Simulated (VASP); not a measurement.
The system is RbCl.

```
Rb Cl
1.0
     0.00000    3.27400    3.27400
     3.27400    0.00000    3.27400
     3.27400    3.27400    0.00000
Rb Cl
1 1
Cartesian
  0.0000 0.0000 0.0000
  3.2740 3.2740 3.2740
```

| Quantity | Value |
| --- | --- |
| Program | VASP 6.6.1 |
| Task | relaxation of cell and atoms |
| Functional | LDA |
| Potentials or basis | VASP PAW LDA potentials, release 64 (Rb_sv, Cl) |
| Cutoff | 500 eV |
| k mesh | 6 × 6 × 6 |
| Occupations | gaussian, width 0.02 eV |
| Spin | no spin polarisation |

At the start: pressure -1.4 GPa; volume 35.09 Å³/atom.

Problem. How do energy, volume and symmetry change on relaxing?

Solution. Over 4 steps the energy falls by 12.2 meV/atom and the volume is 32.50 Å³/atom (-7.4 %); space group Fm-3m (No. 225, to 0.1 Å) before and after.

The path:
```
step  energy change (eV)  largest force (eV/Å)  pressure (GPa)  volume (Å³)
   1              0.0000                0.0000           -1.39        70.19
   2             -0.0198                0.0000           -0.66        67.14
   3             -0.0244                0.0000           -0.04        65.12
   4             -0.0244                0.0000            0.00        64.99
```

Final structure:
```
CELL_PARAMETERS angstrom
0.00000 3.19115 3.19115
3.19115 0.00000 3.19115
3.19115 3.19115 0.00000
ATOMIC_POSITIONS crystal
Rb 0.00000 0.00000 0.00000
Cl 0.50000 0.50000 0.50000
```

Time and hardware: the LDA cell relaxation behind this (2 atoms in its input) took 90 s on one MPI rank of Intel Xeon 8259CL. Launch command: `mpirun -np 1 vasp_std > vasp.out`. The host was shared with other jobs.
